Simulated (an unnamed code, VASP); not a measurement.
**One calculation of BiTe, two programs**

Contents of POSCAR:

```
BiTe
1.0
    0.0000000000      3.2350000000      3.2350000000
    3.2350000000      0.0000000000      3.2350000000
    3.2350000000      3.2350000000      0.0000000000
Bi Te
1 1
Direct
   -0.0115919629      0.0115919629      0.0115919629
    0.5000000000      0.5000000000      0.5000000000
```

INCAR.step1

```
SYSTEM = BiTe
PREC     = Accurate       ! precision mode
ENCUT    = 520            ! plane-wave cutoff, eV
ISMEAR   = 0              ! smearing method
SIGMA    = 0.15           ! smearing width, eV
LREAL    = .False.        ! projectors in reciprocal space
LASPH    = .True.         ! aspherical terms in the spheres
NELM     = 100            ! most SCF steps
NBANDS   = 18             ! bands
GGA      = PE             ! functional
ALGO     = Normal         ! electronic algorithm
EDIFF    = 1E-4           ! SCF threshold, eV
LWAVE    = .True.         ! write WAVECAR
LCHARG   = .False.        ! write CHGCAR
```

Contents of INCAR.step2:

```
SYSTEM = BiTe
PREC     = Accurate       ! precision mode
ENCUT    = 520            ! plane-wave cutoff, eV
EDIFF    = 1E-6           ! SCF threshold, eV
ISMEAR   = 0              ! smearing method
SIGMA    = 0.15           ! smearing width, eV
LREAL    = .False.        ! projectors in reciprocal space
LASPH    = .True.         ! aspherical terms in the spheres
NELM     = 100            ! most SCF steps
ALGO     = Normal         ! electronic algorithm
ISIF     = 2              ! what is computed and relaxed
LWAVE    = .False.        ! write WAVECAR
LCHARG   = .False.        ! write CHGCAR
METAGGA  = R2SCAN         ! meta-GGA
LMIXTAU  = .True.       
NBANDS   = 18             ! bands
ISTART   = 1
```

The input KPOINTS:

```
Automatic mesh
0
Gamma
  14 14 14
  0 0 0
```

Input for the unnamed code:

```yaml
crystal:
  lattice:
    - [0.0, 3.235, 3.235]
    - [3.235, 0.0, 3.235]
    - [3.235, 3.235, 0.0]
  atoms:
    - { symbol: Bi, position: [-0.0115919629, 0.0115919629, 0.0115919629] }
    - { symbol: Te, position: [0.5, 0.5, 0.5] }
basis:
  ecutwfc: 500
kpoints:
  mp_grid: { grid: [14, 14, 14] }
hamiltonian:
  xc: r2scan
scf:
  occupations: { method: gaussian, width: 0.15 }
output:
  forces: true
  stress: true
  eigenvalues: true
  write_density: true
  write_potential: true
  elf: true
  volumetric_format: npy
```

Change from the starting cell: all Bi atoms moved +0.075 Å, as atom 1 along Cartesian [1 0 0].

Alike in both runs: task single point; functional r2SCAN; k mesh 14 × 14 × 14; occupations gaussian, width 0.15 eV; no spin polarisation.

```csv
,VASP,unnamed code
version,VASP 6.6.1,unnamed code
potentials or method,"VASP PAW PBE potentials, release 64 (Bi_d, Te)","scalar-relativistic, plane waves, PAW"
plane-wave cutoff (eV),520,500
valence electrons in the cell,21,31
```

|  | VASP | unnamed code | unnamed code less VASP |
| --- | --- | --- | --- |
| gap on the k mesh at the Fermi level (eV) | none | none | - |
| pressure (GPa) | 0.1 | 0.1 | +0.03 |
| traceless stress, the component that is largest in VASP (GPa) | 0.08 | 0.07 | -0.002 |
| rms of the force components (eV/Å) | 0.110 | 0.110 | -0.0008 |

VASP's potentials were made for PBE, not for r2SCAN. Atom by atom the forces differ by 0.001 eV/Å (rms over components). A gap of «none» marks a metal or a gap that the smearing closes. The functional is the same, so the differences come from potentials, cutoffs and numerics. VASP's potentials hold 21 valence electrons a cell and the unnamed code's 31, so a difference there can come from the potentials and not from the codes.

Spin-orbit coupling is off throughout.

Time and hardware:

|  | unnamed code | VASP |
| --- | --- | --- |
| wall time | 102 s | not given |
| run on | 1 thread | 1 core |
| processor | Arm Neoverse V1 | AMD EPYC 9755 |
| launch command | `dft run input.yaml --threads 1 --pin off --max-ram 2560MiB --backend cpu --events-out ev --progress --plain --runs-dir out` | `mpirun -np 1 vasp_std > vasp.out` |

Each run was timed once on a host shared with other jobs, which can slow it. A time includes anything else that the run computed. The unnamed code was a development build.
